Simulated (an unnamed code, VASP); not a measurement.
# Two plane-wave programs on YN

The input INCAR:

```
SYSTEM = YN
ALGO = Normal
EDIFF = 1E-6
ENCUT = 600
GGA = PE
GGA_COMPAT = .False.
ISIF = 2
ISMEAR = 0
LASPH = .True.
LCHARG = .False.
LREAL = .False.
LWAVE = .False.
NBANDS = 15
NELM = 120
PREC = Accurate
SIGMA = 0.015
```

The input KPOINTS:

```
k-points
0
Gamma
  9 9 9
  0 0 0
```

The input POSCAR:

```
YN
1.0
    0.0000000000      2.4385000000      2.4385000000
    2.4385000000      0.0000000000      2.4385000000
    2.4385000000      2.4385000000      0.0000000000
Y N
1 1
Direct
    0.0000000000      0.0000000000      0.0000000000
    0.5000000000      0.5000000000      0.5000000000
```

File input.yaml:

```yaml
crystal:
  lattice:
    - [0.0, 2.4385, 2.4385]
    - [2.4385, 0.0, 2.4385]
    - [2.4385, 2.4385, 0.0]
  atoms:
    - { symbol: "Y", position: [0.0, 0.0, 0.0] }
    - { symbol: "N", position: [0.5, 0.5, 0.5] }
hamiltonian:
  xc: pbe
  pseudopotentials: { kind: paw }
kpoints:
  mp_grid: { grid: [9, 9, 9] }
scf:
  occupations: { method: gaussian, width: 0.015 }
output:
  forces: true
  stress: true
  eigenvalues: true
```

Alike in both runs: task single point; functional PBE; k mesh 9 × 9 × 9; occupations gaussian, width 0.015 eV; no spin polarisation.

```csv
,VASP,unnamed code
version,VASP 6.6.1,unnamed code
potentials or method,"VASP PAW PBE potentials, release 64 (Y_sv, N)",unnamed-code PAW
plane-wave cutoff (eV),600,420
valence electrons in the cell,16,16
```

The unnamed code gave:

| Quantity | Value |
| --- | --- |
| gap on the k mesh at the Fermi level (eV) | 0.24 |
| least direct gap on the mesh (eV) | 0.64 |
| pressure (GPa) | 3.0 |

Task: Which values does VASP return?

Result: gap on the k mesh at the Fermi level (eV): 0.23; least direct gap on the mesh (eV): 0.64; pressure (GPa): 2.7.

Noted on the unnamed code's run: odd divisions of the mesh miss points on the zone boundary, where band edges often lie, so the gap on the mesh can be too wide.

How long it took:

- unnamed code: 0.47 s of wall time on 2 threads of an Arm Neoverse V2, started by `dft run input.yaml --threads 2 --pin off --max-ram 5632MiB --backend cpu --events-out ev --progress --plain --runs-dir out`.

Each run was timed once on a host shared with other jobs, which can slow it. A time includes anything else that the run computed. The unnamed code was a development build. These times show the scale of the cost.
